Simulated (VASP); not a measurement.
# CsCo3: relaxation of cell and atoms with PBE

CsCo3:

```
Cs Co
1.0
     3.99079    0.00000    0.00000
     0.00000    3.99079    0.00000
     0.00000    0.00000    3.99079
Cs Co
1 3
Direct
  0.00000 0.00000 0.00000
  0.00000 0.50000 0.50000
  0.50000 0.00000 0.50000
  0.50000 0.50000 0.00000
```

```yaml
Program: VASP 6.6.1
Task: relaxation of cell and atoms
Functional: PBE
Potentials_or_basis: VASP PAW PBE potentials, release 64 (Cs_sv, Co)
Cutoff: 600 eV
k_mesh: 12 × 12 × 12
Occupations: gaussian, width 0.1 eV
Spin: collinear spin, ferromagnetic start
Starting_moments: "[0.0, 1.69, 1.69, 1.69] μB"
Dipole_correction: no
Further_INCAR_settings: ALGO = Fast; EDIFF = 1e-06; IBRION = 2; EDIFFG = -0.01; NSW = 100; ISIF = 3
```

* Relaxed volume: 16.29 Å³/atom
* Relaxed cell: a = 4.024 Å, b = 4.024 Å, c = 4.024 Å, α = 90.00°, β = 90.00°, γ = 90.00°
* Space group after relaxing (to 0.1 Å): Pm-3m (No. 221)
* Energy gained by relaxing: 1.9 meV/atom
* Ionic steps: 3
* Pressure after relaxing: 0.0 GPa
* Net moment: 4.44 μB per cell
* Site moments: Cs +0.02; Co +1.54 μB
* Valence electrons inside the program's atomic spheres: Cs 6.68; Co 7.98

The path:
```csv
step,energy change (eV),largest force (eV/Å),pressure (GPa),volume (Å³)
1,0.0000,0.0000,1.52,63.56
2,-0.0076,0.0000,0.19,64.96
3,-0.0077,0.0000,0.01,65.16
```

Final structure:
```xyz
4
Lattice="4.0240 0.0000 0.0000 0.0000 4.0240 0.0000 0.0000 0.0000 4.0240" Properties=species:S:1:pos:R:3 pbc="T T T"
Cs    0.0000    0.0000    0.0000
Co    0.0000    2.0120    2.0120
Co    2.0120    0.0000    2.0120
Co    2.0120    2.0120    0.0000
```

Levels at points of the mesh, in eV from the Fermi level:
Spin up:
```tsv
k point	band 16	band 17	band 18	band 19	band 20	band 21	band 22	band 23	band 24	band 25
(0.00, 0.00, 0.00)	-1.45	-0.98	-0.86	-0.86	-0.86	2.93	2.93	4.29	4.29	4.29
(0.50, 0.00, 0.00)	-1.60	-1.32	-1.24	-1.24	-0.86	0.19	2.42	2.42	2.82	5.84
(0.50, 0.50, 0.00)	-1.48	-1.46	-1.21	-1.21	-1.01	0.29	2.74	2.74	3.89	3.89
(0.50, 0.50, 0.50)	-1.60	-0.97	-0.97	-0.97	-0.67	1.35	1.35	1.35	5.70	5.70
```
Spin down:
```tsv
k point	band 13	band 14	band 15	band 16	band 17	band 18	band 19	band 20
(0.00, 0.00, 0.00)	-0.48	-0.48	0.34	0.34	0.63	0.74	0.74	0.74
(0.50, 0.00, 0.00)	-0.54	-0.54	-0.15	-0.13	0.12	0.12	0.41	0.74
(0.50, 0.50, 0.00)	-0.35	-0.35	-0.31	-0.09	0.05	0.19	0.30	0.36
(0.50, 0.50, 0.50)	-0.38	-0.38	-0.38	-0.26	-0.26	0.62	0.62	0.62
```

It took 120 s on 2 MPI ranks on Intel(R) Xeon(R) 6975P-C (Granite Rapids), on a shared host, peak memory 0.38 GiB a rank.

Caveat: spin-orbit coupling is left out, which moves the levels of the heavy elements.
